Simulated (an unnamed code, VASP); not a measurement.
# CsI in VASP and in the unnamed code

INCAR

```
SYSTEM = CsI
ALGO     = Normal         ! electronic algorithm
EDIFF    = 1E-6           ! SCF threshold, eV
ENCUT    = 500            ! plane-wave cutoff, eV
GGA      = PS             ! functional
GGA_COMPAT= .FALSE.      
ISIF     = 2              ! what is computed and relaxed
ISMEAR   = 0              ! smearing method
LASPH    = .TRUE.         ! aspherical terms in the spheres
LCHARG   = .FALSE.        ! write CHGCAR
LREAL    = .FALSE.        ! projectors in reciprocal space
LWAVE    = .FALSE.        ! write WAVECAR
NBANDS   = 15             ! bands
NELM     = 120            ! most SCF steps
PREC     = Accurate       ! precision mode
SIGMA    = 0.02           ! smearing width, eV
```

KPOINTS

```
k-points
0
G
  6 6 6
  0 0 0
```

The input POSCAR:

```
CsI
1.0
    0.0000000000      4.0147814312      4.0147814312
    4.0147814312      0.0000000000      4.0147814312
    4.0147814312      4.0147814312      0.0000000000
Cs I
1 1
Direct
    0.0000000000      0.0000000000      0.0000000000
    0.5000000000      0.5000000000      0.5000000000
```

Input for the unnamed code:

```yaml
crystal:
  lattice:
    - [0.0, 4.0147814312, 4.0147814312]
    - [4.0147814312, 0.0, 4.0147814312]
    - [4.0147814312, 4.0147814312, 0.0]
  atoms:
    - { symbol: Cs, position: [0.0, 0.0, 0.0] }
    - { symbol: I, position: [0.5, 0.5, 0.5] }
basis:
  ecutwfc: 420
kpoints:
  mp_grid: { grid: [6, 6, 6] }
  band_path: { path: [VBM, CBM], npoints: 2 }
hamiltonian:
  xc: pbesol
scf:
  occupations: { method: gaussian, width: 0.02 }
output:
  forces: true
  stress: true
  eigenvalues: true
checkpoint:
  read: start.run
  write: ck
  compress: false
  write_wavefunctions: false
  write_every: 100000
```

Alike in both runs: task single point; functional PBEsol; k mesh 6 × 6 × 6; occupations gaussian, width 0.02 eV; no spin polarisation.

|  | VASP | unnamed code |
| --- | --- | --- |
| version | VASP 6.6.1 | unnamed code |
| potentials or method | VASP PAW PBE potentials, release 64 (Cs_sv, I), cutoff 500 eV | scalar-relativistic, plane waves, PAW |
| valence electrons in the cell | 16 | 26 |

|  | VASP | unnamed code | unnamed code less VASP |
| --- | --- | --- | --- |
| gap on the k mesh at the Fermi level (eV) | 3.64 | 3.64 | +0.008 |
| least direct gap on the mesh (eV) | 3.64 | 3.64 | +0.008 |
| pressure (GPa) | -1.0 | -1.0 | -0.01 |

VASP's potentials were made for PBE, not for PBEsol. VASP's potentials hold 16 valence electrons a cell and the unnamed code's 26, so a difference there can come from the potentials and not from the codes.

Neither program's run includes spin-orbit coupling.
